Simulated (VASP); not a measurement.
# SnO2 (P4_2/mnm) in VASP: further runs, part 2 of 2

VASP 6.6.1.

### 3 Single point, PBE

The input, INCAR:

```
PREC = Accurate
ENCUT = 600
EDIFF = 1E-6
ISMEAR = 0
SIGMA = 0.01
LREAL = False
LASPH = True
NELM = 120
ALGO = Normal
ISIF = 2
LWAVE = False
LCHARG = False
GGA = PE
NBANDS = 35
GGA_COMPAT = False
```

The input, KPOINTS:

```
Automatic mesh
0
Gamma
  6 6 8
```

The input, POSCAR:

```
SnO2
1.0
    4.7605737245      0.0000000000      0.0000000000
    0.0000000000      4.7605737245      0.0000000000
    0.0000000000      0.0000000000      3.2000802711
Sn O
2 4
Direct
    0.0000000000      0.0000000000      0.0000000000
    0.5000000000      0.5000000000      0.5000000000
    0.3058781125      0.3058781125      0.0000000000
    0.1941218875      0.8058781125      0.5000000000
    0.8058781125      0.1941218875      0.5000000000
    0.6941218875      0.6941218875      0.0000000000
```

Potentials or basis: VASP PAW PBE potentials, release 64 (Sn_d, O).

On the command line:

```console
$ cat potpaw_PBE.64/Sn_d/POTCAR potpaw_PBE.64/O/POTCAR > POTCAR
$ mpirun -np 1 vasp_std > vasp.out
```

OUTCAR:

```text
PREC = Accurate
   ENCUT = 600
   EDIFF = 1E-6
   ISMEAR = 0
   LREAL = False
   LASPH = True
   NELM = 120
   ISIF = 2
   GGA = PE

 ion  position               nearest neighbor table
   1  0.000  0.000  0.000-   3 2.06   6 2.06   5 2.07   4 2.07   4 2.07   5 2.07   2 3.73   2 3.73
                             2 3.73   2 3.73   2 3.73   2 3.73   2 3.73   2 3.73
   2  0.500  0.500  0.500-   4 2.06   5 2.06   3 2.07   6 2.07   3 2.07   6 2.07   1 3.73   1 3.73
                             1 3.73   1 3.73   1 3.73   1 3.73   1 3.73   1 3.73
   3  0.306  0.306  0.000-   1 2.06   2 2.07   2 2.07
   4  0.194  0.806  0.500-   2 2.06   1 2.07   1 2.07
   5  0.806  0.194  0.500-   2 2.06   1 2.07   1 2.07
   6  0.694  0.694  0.000-   1 2.06   2 2.07   2 2.07

  LATTYP: Found a simple tetragonal cell.
 ALAT       =     4.7605737245
 C/A-ratio  =     0.6722047502

  Lattice vectors:

 A1 = (   4.7605737245,   0.0000000000,   0.0000000000)
 A2 = (   0.0000000000,   4.7605737245,   0.0000000000)
 A3 = (   0.0000000000,   0.0000000000,   3.2000802711)

Analysis of symmetry for initial positions (statically):
=====================================================================
 Subroutine PRICEL returns:
 Original cell was already a primitive cell.

 Routine SETGRP: Setting up the symmetry group for a
 simple tetragonal supercell.

 Subroutine GETGRP returns: Found 16 space group operations
 (whereof  8 operations were pure point group operations)
 out of a pool of 16 trial point group operations.

The static configuration has the point symmetry D_2h.
 The point group associated with its full space group is D_4h.

Analysis of symmetry for dynamics (positions and initial velocities):
=====================================================================
 Subroutine PRICEL returns:
 Original cell was already a primitive cell.

 Routine SETGRP: Setting up the symmetry group for a
 simple tetragonal supercell.

 Subroutine GETGRP returns: Found 16 space group operations
 (whereof  8 operations were pure point group operations)
 out of a pool of 16 trial point group operations.

The dynamic configuration has the point symmetry D_2h.
 The point group associated with its full space group is D_4h.

 Subroutine INISYM returns: Found 16 space group operations
 (whereof  8 operations are pure point group operations),
 and found     1 'primitive' translations

----------------------------------------------------------------------------------------

                                     Primitive cell

  volume of cell :      72.5236

  direct lattice vectors                    reciprocal lattice vectors
     4.760573725  0.000000000  0.000000000     0.210058715  0.000000000  0.000000000
     0.000000000  4.760573725  0.000000000     0.000000000  0.210058715  0.000000000
     0.000000000  0.000000000  3.200080271     0.000000000  0.000000000  0.312492161

  length of vectors
     4.760573725  4.760573725  3.200080271     0.210058715  0.210058715  0.312492161

  position of ions in fractional coordinates (direct lattice)
     0.000000000  0.000000000  0.000000000
     0.500000000  0.500000000  0.500000000
     0.305878112  0.305878112  0.000000000
     0.194121888  0.805878112  0.500000000
     0.805878112  0.194121888  0.500000000
     0.694121888  0.694121888  0.000000000

  ion indices of the primitive-cell ions
   primitive index   ion index
                 1           1
                 2           2
                 3           3
                 4           4
[... 54 lines left out ...]
  0.500000  0.000000  0.250000      4.000000
 [... further k-points ...]
   k-points           NKPTS =     50   k-points in BZ     NKDIM =     50   number of bands    NBANDS=     35
   number of dos      NEDOS =    301   number of ions     NIONS =      6
   total plane-waves  NPLWV =  44800
   dimension x,y,z NGX =    40 NGY =   40 NGZ =   28
   dimension x,y,z NGXF=    80 NGYF=   80 NGZF=   56
   ions per type =               2   4
   NGX,Y,Z   is equivalent  to a cutoff of  13.97, 13.97, 14.55 a.u.
   NGXF,Y,Z  is equivalent  to a cutoff of  27.94, 27.94, 29.09 a.u.
 SYSTEM =  unknown system
   PREC   = accura    normal or accurate (medium, high low for compatibility)
   ISTART =      0    job   : 0-new  1-cont  2-samecut
   ICHARG =      2    charge: 1-file 2-atom 10-const
   ISPIN  =      1    spin polarized calculation?
   LNONCOLLINEAR =      F non collinear calculations
   LSORBIT =      F    spin-orbit coupling
   LASPH  =      T    aspherical Exc in radial PAW
   ENCUT  =  600.0 eV  44.10 Ry    6.64 a.u.   9.51  9.51  6.39*2*pi/ulx,y,z
   NELM   =    120;   NELMIN=  2; NELMDL= -5     # of ELM steps
   EDIFF  = 0.1E-05   stopping-criterion for ELM
   LREAL  =      F    real-space projection
   EDIFFG = 0.1E-04   stopping-criterion for IOM
   NSW    =      0    number of steps for IOM
   IBRION =     -1    ionic relax: 0-MD 1-quasi-New 2-CG
   NFREE  =      0    steps in history (QN), initial steepest desc. (CG)
   ISIF   =      2    stress and relaxation
   ISYM   =      2    0-nonsym 1-usesym 2-fastsym
   POTIM  = 0.5000    time-step for ionic-motion
   TEBEG  =    0.0;   TEEND  =   0.0 temperature during run
   PSTRESS=    0.0 pullay stress
   NELECT =      52.0000    total number of electrons
   NUPDOWN=      -1.0000    fix difference up-down
   EMIN   =  10.00;   EMAX   =-10.00  energy-range for DOS
   EFERMI =   0.00;   METHOD = LEGACY
   ISMEAR =     0;   SIGMA  =   0.01  broadening in eV -4-tet -1-fermi 0-gaus
   EFERMI_NEDOS =   21; number of points for ismear=-14 and -15
   IALGO  =     38    algorithm
   IMIX   =      4    mixing-type and parameters
     AMIX     =   0.40;   BMIX     =  1.00
     AMIX_MAG =   1.60;   BMIX_MAG =  1.00
  volume/ion in A,a.u.               =      12.09        81.57
  Fermi-wavevector in a.u.,A,eV,Ry     =   1.465265  2.768949 29.211722  2.147001
  Thomas-Fermi vector in A             =   2.581142
   LORBIT       =      0    0 simple, 1 ext, 2 COOP (PROOUT), +10 PAW based schemes
   GGA     = PE    functional components
   LHFCALC =     F    Hartree Fock is set to
   AEXX    =    0.0000 exact exchange contribution
   IVDW    =     0    specifies the selected vdW correction
   LEPSILON=     F    determine dielectric tensor
   LRPA    =     F    only Hartree local field effects (RPA)
 non-spin polarized calculation
 Gauss-broadening in eV      SIGMA  =   0.01
  energy-cutoff  :      600.00
  volume of cell :       72.52
 maximum number of plane-waves:      2453
 NGX is ok and might be reduce to    40
   NGX = 19   NGY = 19   NGZ = 13

 number of electron      52.0000006 magnetization

 Free energy of the ion-electron system (eV)
  ---------------------------------------------------
  ext. energy  EPLUGINS =         0.00000000
  ---------------------------------------------------
  free energy    TOTEN  =       -37.23830457 eV

  energy without entropy =      -37.23830457  energy(sigma->0) =      -37.23830457

 E-fermi :   6.1245     XC(G=0): -11.1864

 val. band max:        5.9853227605   @ k =   0.0000   0.0000   0.0000
 cond. band min:       7.0740127825   @ k =   0.0000   0.0000   0.0000
 fundamental gap:      1.0886900220
 Fermi energy:         6.1245249228

 k-point     1 :       0.0000    0.0000    0.0000
  band No.  band energies     occupation
      1     -15.1062      2.00000
      2     -14.3416      2.00000
      3     -14.1036      2.00000
      4     -14.0763      2.00000
      5     -14.0763      2.00000
      6     -14.0099      2.00000
[... 901 lines left out ...]
     34      18.3240      0.00000
     35      18.5295      0.00000

 [... further k-points ...]

------------------------ aborting loop because EDIFF is reached ----------------------------------------

  FORCE on cell =-STRESS in cart. coord.  units (eV):
  Direction    XX          YY          ZZ          XY          YZ          ZX
  --------------------------------------------------------------------------------------
  -------------------------------------------------------------------------------------
  Total        3.4187623      3.4187623      4.3102923      0.0000000      0.0000000      0.0000000
  in kB       75.5266153     75.5266153     95.2221201      0.0000000      0.0000000      0.0000000
  external PRESSURE =      82.0917836 kB  Pullay stress =       0.0000000 kB

 VOLUME and BASIS-vectors are now :
 -----------------------------------------------------------------------------
  energy-cutoff  :      600.00
  volume of cell :       72.52
      direct lattice vectors                 reciprocal lattice vectors
     4.760573725  0.000000000  0.000000000     0.210058715  0.000000000  0.000000000
     0.000000000  4.760573725  0.000000000     0.000000000  0.210058715  0.000000000
     0.000000000  0.000000000  3.200080271     0.000000000  0.000000000  0.312492161

 POSITION                                       TOTAL-FORCE (eV/Angst)
 -----------------------------------------------------------------------------------
      0.00000      0.00000      0.00000         0.000000      0.000000      0.000000
      2.38029      2.38029      1.60004         0.000000      0.000000      0.000000
      1.45616      1.45616      0.00000        -0.032669     -0.032669      0.000000
      0.92413      3.83644      1.60004         0.032669     -0.032669      0.000000
      3.83644      0.92413      1.60004        -0.032669      0.032669     -0.000000
      3.30442      3.30442      0.00000         0.032669      0.032669     -0.000000
 -----------------------------------------------------------------------------------
    total drift:                               -0.000000      0.000000     -0.000000

  FREE ENERGIE OF THE ION-ELECTRON SYSTEM (eV)
  ---------------------------------------------------
  free  energy   TOTEN  =       -37.2383045703 eV

  energy  without entropy=      -37.2383045703  energy(sigma->0) =      -37.23830457
```

OSZICAR:

```text
N       E                     dE             d eps       ncg     rms          rms(c)
DAV:   1     0.682692137078E+03    0.68269E+03   -0.27679E+04  3805   0.251E+03
DAV:   2     0.676941131135E+02   -0.61500E+03   -0.57983E+03  3740   0.652E+02
DAV:   3    -0.374415813421E+02   -0.10514E+03   -0.10308E+03  3739   0.220E+02
DAV:   4    -0.433020359641E+02   -0.58605E+01   -0.58059E+01  4462   0.546E+01
DAV:   5    -0.434484192914E+02   -0.14638E+00   -0.14614E+00  4276   0.924E+00    0.160E+01
DAV:   6    -0.371556130978E+02    0.62928E+01   -0.17522E+01  5562   0.640E+01    0.621E+00
DAV:   7    -0.372677154389E+02   -0.11210E+00   -0.20345E+00  4026   0.792E+00    0.322E+00
DAV:   8    -0.372447158286E+02    0.23000E-01   -0.16994E-01  5143   0.416E+00    0.750E-01
DAV:   9    -0.372375107388E+02    0.72051E-02   -0.34804E-02  5724   0.298E+00    0.132E-01
DAV:  10    -0.372381895735E+02   -0.67883E-03   -0.38561E-03  4446   0.489E-01    0.533E-02
DAV:  11    -0.372383063121E+02   -0.11674E-03   -0.19611E-04  4678   0.105E-01    0.152E-02
DAV:  12    -0.372383063532E+02   -0.41116E-07   -0.11923E-05  4671   0.248E-02    0.927E-03
DAV:  13    -0.372383045894E+02    0.17637E-05   -0.49630E-06  4046   0.389E-02    0.170E-03
DAV:  14    -0.372383045703E+02    0.19178E-07   -0.66838E-07  2200   0.624E-03
   1 F= -.37238305E+02 E0= -.37238305E+02  d E =-.137322E-88
```

Run time: 2 min. Hardware: 1 thread of Intel Xeon 8259CL, shared host; peak memory 0.28 GiB.

Results:

```yaml
Free_energy: -37.2383 eV
Pressure: 8.2 GPa
Largest_force: 0.046 eV/Å
Band_gap_on_the_k_mesh: 1.09 eV
```

Forces on the atoms (eV/Å):
```
Sn   0.000  0.000  0.000
Sn   0.000  0.000  0.000
O   -0.033 -0.033  0.000
O    0.033 -0.033  0.000
O   -0.033  0.033  0.000
O    0.033  0.033  0.000
```

Stress tensor (GPa, compression positive):
```
7.55 0.00 0.00
0.00 7.55 0.00
0.00 0.00 9.52
```

Levels at points of the mesh, in eV from the valence-band top:
```csv
k point,band 23,band 24,band 25,band 26,band 27,band 28,band 29,band 30
"(0.00, 0.00, 0.00)",-1.24,-0.77,-0.77,0.00,1.09,6.07,6.26,6.26
"(0.50, 0.00, 0.00)",-1.20,-1.20,-0.62,-0.62,4.29,4.29,7.03,7.03
"(0.50, 0.50, 0.00)",-1.32,-1.32,-0.89,-0.89,4.71,4.71,7.44,7.44
"(0.00, 0.00, 0.50)",-1.63,-1.63,-1.24,-1.24,6.03,6.03,9.65,9.65
"(0.50, 0.00, 0.50)",-1.08,-1.08,-0.72,-0.72,6.30,6.30,7.94,7.94
"(0.50, 0.50, 0.50)",-0.95,-0.95,-0.82,-0.82,4.71,4.71,8.85,8.85
```

Caveat: the cell stands under pressure; the structure was generated, so it needn't be the stable form of SnO2; spin-orbit coupling is left out, which moves the levels of the heavy elements.

### 4 Single point, PBE

The input, INCAR:

```
SYSTEM = SnO2
ALGO = Normal ; EDIFF = 1E-6
ENCUT = 600 ; GGA = PE
GGA_COMPAT = .False. ; ISIF = 2
ISMEAR = 0 ; LASPH = .True.
LCHARG = .False. ; LREAL = .False.
LWAVE = .False. ; NBANDS = 35
NELM = 120 ; PREC = Accurate
SIGMA = 0.01
```

The input, KPOINTS:

```
k-points
0
Gamma
  6 6 10
  0 0 0
```

POSCAR is that of step 3.

On the command line:

```console
$ cat potpaw_PBE.64/Sn_d/POTCAR potpaw_PBE.64/O/POTCAR > POTCAR
$ mpirun -np 1 vasp_std > vasp.out
```

Run time: 2.6 min. Hardware: 1 thread of Intel Xeon 8259CL, shared host; peak memory 0.3 GiB.

Results (log left out):

- Free energy: -37.2383 eV
- Pressure: 8.2 GPa
- Largest force: 0.046 eV/Å
- Band gap on the k mesh: 1.09 eV

Forces in eV/Å, atoms in the order of the input:
```
Sn   0.000  0.000  0.000
Sn   0.000  0.000  0.000
O   -0.033 -0.033  0.000
O    0.033 -0.033  0.000
O   -0.033  0.033  0.000
O    0.033  0.033  0.000
```

Stress tensor (GPa, compression positive):
```
7.55 0.00 0.00
0.00 7.55 0.00
0.00 0.00 9.52
```

Levels at points of the mesh, in eV from the valence-band top:
```tsv
k point	band 24	band 25	band 26	band 27	band 28	band 29
(0.00, 0.00, 0.00)	-0.77	-0.77	0.00	1.09	6.07	6.26
(0.50, 0.00, 0.00)	-1.20	-0.62	-0.62	4.29	4.29	7.03
(0.50, 0.50, 0.00)	-1.32	-0.89	-0.89	4.71	4.71	7.44
(0.00, 0.00, 0.50)	-1.63	-1.24	-1.24	6.03	6.03	9.65
(0.50, 0.00, 0.50)	-1.08	-0.72	-0.72	6.30	6.30	7.94
(0.50, 0.50, 0.50)	-0.95	-0.82	-0.82	4.71	4.71	8.85
```

Caveat: the cell stands under pressure; the structure was generated, so it needn't be the stable form of SnO2; spin-orbit coupling is left out, which moves the levels of the heavy elements.

### 5 Single point, PBE

The input, INCAR:

```
SYSTEM = SnO2
PREC     = Accurate       ! precision mode
ENCUT    = 600            ! plane-wave cutoff, eV
EDIFF    = 1E-6           ! SCF threshold, eV
ISMEAR   = 0              ! smearing method
SIGMA    = 0.01           ! smearing width, eV
LREAL    = .FALSE.        ! projectors in reciprocal space
LASPH    = .TRUE.         ! aspherical terms in the spheres
NELM     = 120            ! most SCF steps
ALGO     = Normal         ! electronic algorithm
ISIF     = 2              ! what is computed and relaxed
LWAVE    = .FALSE.        ! write WAVECAR
LCHARG   = .TRUE.         ! write CHGCAR
GGA      = PE             ! functional
LELF     = .TRUE.         ! ELF
LVHAR    = .TRUE.       
NBANDS   = 35             ! bands
GGA_COMPAT= .FALSE.
```

The input, KPOINTS:

```
regular mesh
0
G
  8 8 12
  0 0 0
```

POSCAR is that of step 4.

On the command line:

```console
$ cat potpaw_PBE.64/Sn_d/POTCAR potpaw_PBE.64/O/POTCAR > POTCAR
$ mpirun -np 1 vasp_std > vasp.out
```

Run time: 4.3 min. Hardware: 1 thread of Intel Xeon 8259CL, shared host; peak memory 0.38 GiB.

Results (log left out):

```
Free energy            : -37.2383 eV
Pressure               : 8.2 GPa
Largest force          : 0.046 eV/Å
Band gap on the k mesh : 1.09 eV
```

Forces on the atoms (eV/Å):
```
Sn   0.000  0.000  0.000
Sn   0.000  0.000  0.000
O   -0.033 -0.033  0.000
O    0.033 -0.033  0.000
O   -0.033  0.033  0.000
O    0.033  0.033  0.000
```

Stress tensor (GPa, compression positive):
```
7.56 0.00 0.00
0.00 7.56 0.00
0.00 0.00 9.53
```

Levels at points of the mesh, in eV from the valence-band top:
```
           k point  band 24  band 25  band 26  band 27  band 28  band 29
(0.00, 0.00, 0.00)    -0.77    -0.77     0.00     1.09     6.07     6.26
(0.50, 0.00, 0.00)    -1.20    -0.63    -0.63     4.29     4.29     7.03
(0.50, 0.50, 0.00)    -1.32    -0.89    -0.89     4.71     4.71     7.44
(0.00, 0.00, 0.50)    -1.63    -1.24    -1.24     6.03     6.03     9.65
(0.50, 0.00, 0.50)    -1.08    -0.72    -0.72     6.30     6.30     7.94
(0.50, 0.50, 0.50)    -0.95    -0.82    -0.82     4.71     4.71     8.85
```

Caveat: the cell stands under pressure; the structure was generated, so it needn't be the stable form of SnO2; spin-orbit coupling is left out, which moves the levels of the heavy elements. A k mesh can miss the band edges.

### 6 Overview

| level | k mesh | cutoff (eV) | gap on the mesh (eV) | pressure (GPa) | largest force (eV/Å) |
| --- | --- | --- | --- | --- | --- |
| r2SCAN | 4 × 4 × 6 | 660 | 1.80 | 0.9 | 0.02 |
| PBE | 6 × 6 × 8 | 600 | 1.09 | 8.2 | 0.05 |
| PBE | 6 × 6 × 10 | 600 | 1.09 | 8.2 | 0.05 |
| PBE | 8 × 8 × 12 | 600 | 1.09 | 8.2 | 0.05 |

Alike in all rows: task single point; potentials or basis VASP PAW PBE potentials, release 64 (Sn_d, O); no spin polarisation; cell as given; smearing gaussian 0.01 eV.

On the cell as given the gap runs from 1.09 eV (PBE) to 1.80 eV (r2SCAN); the meshes differ, which moves gaps too. The pressure there spans 0.9 GPa (r2SCAN) to 8.2 GPa (PBE); a positive pressure means that this level wants a larger cell, a negative one a smaller.

Caveats: the structure was generated, so it needn't be the stable form of SnO2; spin-orbit coupling is left out, which moves the levels of the heavy elements; the cell stands under pressure (at least some runs); the PAW data sets were made with another functional, which shifts forces and pressure a little (at least some runs).

Total energies depend on the potentials used, so only differences within one code and one set of settings carry meaning.
